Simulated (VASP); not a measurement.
# RuS2 (Pa-3) in VASP: relaxation of cell and atoms with PBE

Aim: the relaxation of cell and atoms of RuS2 with PBE.

Everything below comes from runs of VASP 6.6.1. Logs are shortened: lines on timing, memory, paths and dates and some standing lists are left out, and cuts for length are marked.

### Step 1. The cell of the first run

Symmetry: Pa-3, No. 205, cubic system. The conventional cell has a = 5.631 Å, b = 5.631 Å, c = 5.631 Å, α = 90.00°, β = 90.00°, γ = 90.00°. Within 3.1 Å of Ru (site symmetry -3) lie 6 S at 2.36 Å. S (site symmetry 3) has 1 S at 2.18 Å and 3 Ru at 2.36 Å within 2.9 Å.

### Step 2. Relaxation of cell and atoms, PBE

Input file INCAR:

```
SYSTEM = RuS2
PREC = Accurate ; ENCUT = 600
EDIFF = 1E-6 ; ISMEAR = -1
SIGMA = 0.02 ; LREAL = .FALSE.
LASPH = .TRUE. ; NELM = 60
ALGO = Normal ; ISIF = 3
LWAVE = .FALSE. ; LCHARG = .FALSE.
GGA = PE ; IBRION = 2
NSW = 80 ; EDIFFG = -0.005
```

Input file KPOINTS:

```
regular mesh
0
G
  4 4 4
  0 0 0
```

Input file POSCAR:

```
RuS2
1.0
    5.6306097200      0.0000000000      0.0000000000
    0.0000000000      5.6306097200      0.0000000000
    0.0000000000      0.0000000000      5.6306097200
Ru S
4 8
Direct
    0.0000000000      0.5000000000      0.5000000000
    0.5000000000      0.5000000000      0.0000000000
    0.5000000000      0.0000000000      0.5000000000
    0.0000000000      0.0000000000      0.0000000000
    0.3882041700      0.1117958300      0.8882041700
    0.1117958300      0.8882041700      0.3882041700
    0.8882041700      0.3882041700      0.1117958300
    0.6117958300      0.6117958300      0.6117958300
    0.3882041700      0.3882041700      0.3882041700
    0.1117958300      0.6117958300      0.8882041700
    0.8882041700      0.1117958300      0.6117958300
    0.6117958300      0.8882041700      0.1117958300
```

Potentials or basis: VASP PAW PBE potentials, release 64 (Ru_pv, S).

On the command line:

```
> cat potpaw_PBE.64/Ru_pv/POTCAR potpaw_PBE.64/S/POTCAR > POTCAR
> mpirun -np 1 vasp_std > vasp.out
```

OUTCAR:

```text
SYSTEM = RuS2
   PREC = Accurate
   ENCUT = 600
   EDIFF = 1E-6
   ISMEAR = -1
   LREAL = .FALSE.
   LASPH = .TRUE.
   NELM = 60
   ISIF = 3
   GGA = PE
   IBRION = 2
   NSW = 80
   EDIFFG = -0.005

 ion  position               nearest neighbor table
   1  0.000  0.500  0.500-   6 2.36   7 2.36   8 2.36   9 2.36  10 2.36  11 2.36
   2  0.500  0.500  0.000-   5 2.36   7 2.36   8 2.36   9 2.36  10 2.36  12 2.36
   3  0.500  0.000  0.500-   5 2.36   6 2.36   8 2.36   9 2.36  11 2.36  12 2.36
   4  0.000  0.000  0.000-   5 2.36   6 2.36   7 2.36  10 2.36  11 2.36  12 2.36
   5  0.388  0.112  0.888-  12 2.18   3 2.36   4 2.36   2 2.36
   6  0.112  0.888  0.388-  11 2.18   3 2.36   4 2.36   1 2.36
   7  0.888  0.388  0.112-  10 2.18   2 2.36   4 2.36   1 2.36
   8  0.612  0.612  0.612-   9 2.18   2 2.36   3 2.36   1 2.36
   9  0.388  0.388  0.388-   8 2.18   2 2.36   3 2.36   1 2.36
  10  0.112  0.612  0.888-   7 2.18   2 2.36   4 2.36   1 2.36
  11  0.888  0.112  0.612-   6 2.18   3 2.36   4 2.36   1 2.36
  12  0.612  0.888  0.112-   5 2.18   3 2.36   4 2.36   2 2.36

  LATTYP: Found a simple cubic cell.
 ALAT       =     5.6306097200

  Lattice vectors:

 A1 = (   5.6306097200,   0.0000000000,   0.0000000000)
 A2 = (   0.0000000000,   5.6306097200,   0.0000000000)
 A3 = (   0.0000000000,   0.0000000000,   5.6306097200)

Analysis of symmetry for initial positions (statically):
=====================================================================
 Subroutine PRICEL returns:
 Original cell was already a primitive cell.

 Routine SETGRP: Setting up the symmetry group for a
 simple cubic supercell.

 Subroutine GETGRP returns: Found 24 space group operations
 (whereof  6 operations were pure point group operations)
 out of a pool of 48 trial point group operations.

The static configuration has the point symmetry S_6 .
 The point group associated with its full space group is T_h .

Analysis of symmetry for dynamics (positions and initial velocities):
=====================================================================
 Subroutine PRICEL returns:
 Original cell was already a primitive cell.

 Routine SETGRP: Setting up the symmetry group for a
 simple cubic supercell.

 Subroutine GETGRP returns: Found 24 space group operations
 (whereof  6 operations were pure point group operations)
 out of a pool of 48 trial point group operations.

The dynamic configuration has the point symmetry S_6 .
 The point group associated with its full space group is T_h .

 Subroutine INISYM returns: Found 24 space group operations
 (whereof  6 operations are pure point group operations),
 and found     1 'primitive' translations

----------------------------------------------------------------------------------------

                                     Primitive cell

  volume of cell :     178.5115

  direct lattice vectors                    reciprocal lattice vectors
     5.630609720  0.000000000  0.000000000     0.177600660  0.000000000  0.000000000
     0.000000000  5.630609720  0.000000000     0.000000000  0.177600660  0.000000000
     0.000000000  0.000000000  5.630609720     0.000000000  0.000000000  0.177600660

  length of vectors
     5.630609720  5.630609720  5.630609720     0.177600660  0.177600660  0.177600660

  position of ions in fractional coordinates (direct lattice)
     0.000000000  0.500000000  0.500000000
     0.500000000  0.500000000  0.000000000
     0.500000000  0.000000000  0.500000000
     0.000000000  0.000000000  0.000000000
     0.388204170  0.111795830  0.888204170
     0.111795830  0.888204170  0.388204170
     0.888204170  0.388204170  0.111795830
     0.611795830  0.611795830  0.611795830
     0.388204170  0.388204170  0.388204170
     0.111795830  0.611795830  0.888204170
     0.888204170  0.111795830  0.611795830
     0.611795830  0.888204170  0.111795830

  ion indices of the primitive-cell ions
   primitive index   ion index
                 1           1
                 2           2
                 3           3
                 4           4
                 5           5
                 6           6
                 7           7
                 8           8
                 9           9
                10          10
                11          11
                12          12

----------------------------------------------------------------------------------------

 KPOINTS: regular mesh

Automatic generation of k-mesh.
 Grid dimensions read from file:
 generate k-points for:    4    4    4

 Generating k-lattice:

  Cartesian coordinates                     Fractional coordinates (reciprocal lattice)
     0.044400165  0.000000000  0.000000000     0.250000000  0.000000000  0.000000000
     0.000000000  0.044400165  0.000000000     0.000000000  0.250000000  0.000000000
     0.000000000  0.000000000  0.044400165     0.000000000  0.000000000  0.250000000

  Length of vectors
     0.044400165  0.044400165  0.044400165

  Shift w.r.t. Gamma in fractional coordinates (k-lattice)
     0.000000000  0.000000000  0.000000000

 Subroutine IBZKPT returns following result:
 ===========================================

 Found     11 irreducible k-points:

 Following reciprocal coordinates:
            Coordinates               Weight
  0.000000  0.000000  0.000000      1.000000
  0.250000  0.000000  0.000000      6.000000
  0.500000  0.000000  0.000000      3.000000
  0.250000  0.250000  0.000000     12.000000
  0.500000  0.250000  0.000000      6.000000
 -0.250000  0.500000  0.000000      6.000000
  0.500000  0.500000  0.000000      3.000000
  0.250000  0.250000  0.250000      8.000000
  0.500000  0.250000  0.250000     12.000000
  0.500000  0.500000  0.250000      6.000000
  0.500000  0.500000  0.500000      1.000000
   k-points           NKPTS =     11   k-points in BZ     NKDIM =     11   number of bands    NBANDS=     62
   number of dos      NEDOS =    301   number of ions     NIONS =     12
   total plane-waves  NPLWV = 110592
   dimension x,y,z NGX =    48 NGY =   48 NGZ =   48
   dimension x,y,z NGXF=    96 NGYF=   96 NGZF=   96
   ions per type =               4   8
   NGX,Y,Z   is equivalent  to a cutoff of  14.17, 14.17, 14.17 a.u.
   NGXF,Y,Z  is equivalent  to a cutoff of  28.34, 28.34, 28.34 a.u.
 SYSTEM =  RuS2
   PREC   = accura    normal or accurate (medium, high low for compatibility)
   ISTART =      0    job   : 0-new  1-cont  2-samecut
   ICHARG =      2    charge: 1-file 2-atom 10-const
   ISPIN  =      1    spin polarized calculation?
   LNONCOLLINEAR =      F non collinear calculations
   LSORBIT =      F    spin-orbit coupling
   LASPH  =      T    aspherical Exc in radial PAW
   ENCUT  =  600.0 eV  44.10 Ry    6.64 a.u.  11.25 11.25 11.25*2*pi/ulx,y,z
   NELM   =     60;   NELMIN=  2; NELMDL= -5     # of ELM steps
   EDIFF  = 0.1E-05   stopping-criterion for ELM
   LREAL  =      F    real-space projection
   EDIFFG = -.5E-02   stopping-criterion for IOM
   NSW    =     80    number of steps for IOM
   IBRION =      2    ionic relax: 0-MD 1-quasi-New 2-CG
   NFREE  =      1    steps in history (QN), initial steepest desc. (CG)
   ISIF   =      3    stress and relaxation
   ISYM   =      2    0-nonsym 1-usesym 2-fastsym
   POTIM  = 0.5000    time-step for ionic-motion
   TEBEG  =    0.0;   TEEND  =   0.0 temperature during run
   PSTRESS=    0.0 pullay stress
   NELECT =     104.0000    total number of electrons
   NUPDOWN=      -1.0000    fix difference up-down
   EMIN   =  10.00;   EMAX   =-10.00  energy-range for DOS
   EFERMI =   0.00;   METHOD = LEGACY
   ISMEAR =    -1;   SIGMA  =   0.02  broadening in eV -4-tet -1-fermi 0-gaus
   EFERMI_NEDOS =   21; number of points for ismear=-14 and -15
   IALGO  =     38    algorithm
   IMIX   =      4    mixing-type and parameters
     AMIX     =   0.40;   BMIX     =  1.00
     AMIX_MAG =   1.60;   BMIX_MAG =  1.00
  volume/ion in A,a.u.               =      14.88       100.39
  Fermi-wavevector in a.u.,A,eV,Ry     =   1.367300  2.583823 25.436223  1.869510
  Thomas-Fermi vector in A             =   2.493365
   LORBIT       =      0    0 simple, 1 ext, 2 COOP (PROOUT), +10 PAW based schemes
   GGA     = PE    functional components
   LHFCALC =     F    Hartree Fock is set to
   AEXX    =    0.0000 exact exchange contribution
   IVDW    =     0    specifies the selected vdW correction
   LEPSILON=     F    determine dielectric tensor
   LRPA    =     F    only Hartree local field effects (RPA)
 conjugate gradient relaxation of ions
 non-spin polarized calculation
  energy-cutoff  :      600.00
  volume of cell :      178.51
 maximum number of plane-waves:      6031
 NGX is ok and might be reduce to    48

--------------------------------------- Ionic step        1  -------------------------------------------

 number of electron     103.9999981 magnetization

 Free energy of the ion-electron system (eV)
  ---------------------------------------------------
  ext. energy  EPLUGINS =         0.00000000
  ---------------------------------------------------
  free energy    TOTEN  =       -76.58643548 eV

  energy without entropy =      -76.58643548  energy(sigma->0) =      -76.58643548

------------------------ aborting loop because EDIFF is reached ----------------------------------------

  FORCE on cell =-STRESS in cart. coord.  units (eV):
  Direction    XX          YY          ZZ          XY          YZ          ZX
  --------------------------------------------------------------------------------------
  -------------------------------------------------------------------------------------
  Total        1.6293076      1.6293076      1.6293076     -0.0000000      0.0000000      0.0000000
  in kB       14.6233673     14.6233673     14.6233673     -0.0000000      0.0000000      0.0000000
  external PRESSURE =      14.6233673 kB  Pullay stress =       0.0000000 kB

 VOLUME and BASIS-vectors are now :
 -----------------------------------------------------------------------------
  energy-cutoff  :      600.00
  volume of cell :      178.51
      direct lattice vectors                 reciprocal lattice vectors
     5.630609720  0.000000000  0.000000000     0.177600660  0.000000000  0.000000000
     0.000000000  5.630609720  0.000000000     0.000000000  0.177600660  0.000000000
     0.000000000  0.000000000  5.630609720     0.000000000  0.000000000  0.177600660
[... 142 lines left out ...]
      2.82334      2.82334      0.00000        -0.000000      0.000000     -0.000000
      2.82334      5.64667      2.82334        -0.000000      0.000000     -0.000000
     -0.00000      5.64667     -0.00000        -0.000000      0.000000     -0.000000
      2.18585      0.63749      5.00918        -0.011994      0.011994     -0.011994
      0.63749      5.00918      2.18585         0.011994     -0.011994     -0.011994
      5.00918      2.18585      0.63749        -0.011994     -0.011994      0.011994
      3.46082      3.46082      3.46082         0.011994      0.011994      0.011994
      2.18585      2.18585      2.18585        -0.011994     -0.011994     -0.011994
      0.63749      3.46082      5.00918         0.011994      0.011994     -0.011994
      5.00918      0.63749      3.46082        -0.011994      0.011994      0.011994
      3.46082      5.00918      0.63749         0.011994     -0.011994      0.011994
 -----------------------------------------------------------------------------------
    total drift:                                0.000000     -0.000000      0.000000

  FREE ENERGIE OF THE ION-ELECTRON SYSTEM (eV)
  ---------------------------------------------------
  free  energy   TOTEN  =       -76.6018747311 eV

  energy  without entropy=      -76.6018747235  energy(sigma->0) =      -76.60187473

--------------------------------------- Ionic step        5  -------------------------------------------

 number of electron     103.9999983 magnetization

 Free energy of the ion-electron system (eV)
  ---------------------------------------------------
  ext. energy  EPLUGINS =         0.00000000
  ---------------------------------------------------
  free energy    TOTEN  =       -76.60200343 eV

  energy without entropy =      -76.60200342  energy(sigma->0) =      -76.60200343

 E-fermi :   9.0565     XC(G=0): -11.8528

 val. band max:        8.7281500607   @ k =   0.5000   0.0000   0.0000
 cond. band min:       9.3467399708   @ k =   0.0000   0.0000   0.0000
 fundamental gap:      0.6185899102
 Fermi energy:         9.0565216899

 k-point     1 :       0.0000    0.0000    0.0000
  band No.  band energies     occupation
      1     -33.2330      2.00000
      2     -33.2330      2.00000
      3     -33.2330      2.00000
      4     -33.2241      2.00000
      5     -33.2241      2.00000
      6     -33.2211      2.00000
[... 726 lines left out ...]
 POSITION                                       TOTAL-FORCE (eV/Angst)
 -----------------------------------------------------------------------------------
     -0.00000      2.82296      2.82296        -0.000000     -0.000000      0.000000
      2.82296      2.82296      0.00000        -0.000000     -0.000000      0.000000
      2.82296     -0.00000      2.82296        -0.000000     -0.000000      0.000000
      0.00000     -0.00000      0.00000        -0.000000     -0.000000      0.000000
      2.18481      0.63816      5.00777        -0.001232      0.001232     -0.001232
      0.63816      5.00777      2.18481         0.001232     -0.001232     -0.001232
      5.00777      2.18481      0.63816        -0.001232     -0.001232      0.001232
      3.46112      3.46112      3.46112         0.001232      0.001232      0.001232
      2.18481      2.18481      2.18481        -0.001232     -0.001232     -0.001232
      0.63816      3.46112      5.00777         0.001232      0.001232     -0.001232
      5.00777      0.63816      3.46112        -0.001232      0.001232      0.001232
      3.46112      5.00777      0.63816         0.001232     -0.001232      0.001232
 -----------------------------------------------------------------------------------
    total drift:                               -0.000000      0.000000      0.000000

  FREE ENERGIE OF THE ION-ELECTRON SYSTEM (eV)
  ---------------------------------------------------
  free  energy   TOTEN  =       -76.6020034345 eV

  energy  without entropy=      -76.6020034241  energy(sigma->0) =      -76.60200343

 reached required accuracy - stopping structural energy minimisation
```

It took 9.8 min on 1 thread of Intel Xeon 8481C, shared host; peak memory 0.4 GiB.

What came out:

```yaml
Free_energy: -76.6020 eV
Relaxed_volume: 15.00 Å³/atom
Relaxed_cell: a = 5.646 Å, b = 5.646 Å, c = 5.646 Å, α = 90.00°, β = 90.00°, γ = 90.00°
Space_group_after_relaxing_to_0.1_Å: Pa-3 (No. 205)
Energy_gained_by_relaxing: 1.3 meV/atom
Ionic_steps: 5
Pressure_after_relaxing: 0.0 GPa
Band_gap_on_the_k_mesh: 0.62 eV (least direct gap 0.84 eV)
```

Forces in eV/Å, atoms in the order of the input:
```
Ru   0.000  0.000  0.000
Ru   0.000  0.000  0.000
Ru   0.000  0.000  0.000
Ru   0.000  0.000  0.000
S   -0.001  0.001 -0.001
S    0.001 -0.001 -0.001
S   -0.001 -0.001  0.001
S    0.001  0.001  0.001
S   -0.001 -0.001 -0.001
S    0.001  0.001 -0.001
S   -0.001  0.001  0.001
S    0.001 -0.001  0.001
```

The path:
| step | energy change (eV) | largest force (eV/Å) | pressure (GPa) | volume (Å³) |
| --- | --- | --- | --- | --- |
| 1 | 0.0000 | 0.1866 | 1.46 | 178.51 |
| 2 | -0.0027 | 0.0477 | -1.90 | 182.04 |
| 3 | -0.0119 | 0.1096 | -0.36 | 180.37 |
| 4 | -0.0154 | 0.0208 | -0.04 | 180.04 |
| 5 | -0.0156 | 0.0021 | 0.03 | 179.97 |

Final structure:
```cif
data_structure
_symmetry_space_group_name_H-M 'P 1'
_symmetry_Int_Tables_number 1
_cell_length_a 5.6459
_cell_length_b 5.6459
_cell_length_c 5.6459
_cell_angle_alpha 90.000
_cell_angle_beta 90.000
_cell_angle_gamma 90.000
_cell_volume 179.97
loop_
_atom_site_label
_atom_site_type_symbol
_atom_site_fract_x
_atom_site_fract_y
_atom_site_fract_z
_atom_site_occupancy
Ru1 Ru 0.00000 0.50000 0.50000 1
Ru2 Ru 0.50000 0.50000 0.00000 1
Ru3 Ru 0.50000 0.00000 0.50000 1
Ru4 Ru 0.00000 0.00000 0.00000 1
S1 S 0.38697 0.11303 0.88697 1
S2 S 0.11303 0.88697 0.38697 1
S3 S 0.88697 0.38697 0.11303 1
S4 S 0.61303 0.61303 0.61303 1
S5 S 0.38697 0.38697 0.38697 1
S6 S 0.11303 0.61303 0.88697 1
S7 S 0.88697 0.11303 0.61303 1
S8 S 0.61303 0.88697 0.11303 1
```

Levels at points of the mesh, in eV from the valence-band top:
| k point | band 50 | band 51 | band 52 | band 53 | band 54 | band 55 |
| --- | --- | --- | --- | --- | --- | --- |
| (0.00, 0.00, 0.00) | -0.52 | -0.52 | -0.22 | 0.62 | 2.49 | 2.49 |
| (0.50, 0.00, 0.00) | -0.27 | 0.00 | 0.00 | 2.00 | 2.00 | 2.19 |
| (0.50, 0.50, 0.00) | -0.11 | -0.11 | -0.11 | 2.37 | 2.37 | 2.37 |
| (0.50, 0.50, 0.50) | -0.66 | -0.66 | -0.66 | 2.18 | 2.18 | 2.18 |

A k mesh can miss the band edges.
